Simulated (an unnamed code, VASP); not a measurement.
## Two plane-wave programs on K

```xyz
1
Lattice="-1.4245 2.8490 2.8490 2.8490 -1.4245 2.8490 2.8490 2.8490 -1.4245" Properties=species:S:1:pos:R:3 pbc="T T T"
K     0.0000    0.0000    0.0000
```

Alike in both runs: task single point; functional PBE; dispersion D3(BJ); k mesh 14 × 14 × 14; occupations gaussian, width 0.15 eV; no spin polarisation.

|  | VASP | unnamed code |
| --- | --- | --- |
| version | VASP 6.6.1 | unnamed code |
| potentials or method | VASP PAW PBE potentials, release 64 (K_sv) | scalar-relativistic, plane waves, PAW |
| plane-wave cutoff (eV) | 520 | 420 |
| valence electrons in the cell | 9 | 9 |

|  | VASP | unnamed code | unnamed code less VASP |
| --- | --- | --- | --- |
| gap on the k mesh at the Fermi level (eV) | none | none | - |
| pressure (GPa) | -0.2 | -0.2 | +0.01 |

A gap of «none» marks a metal or a gap that the smearing closes.
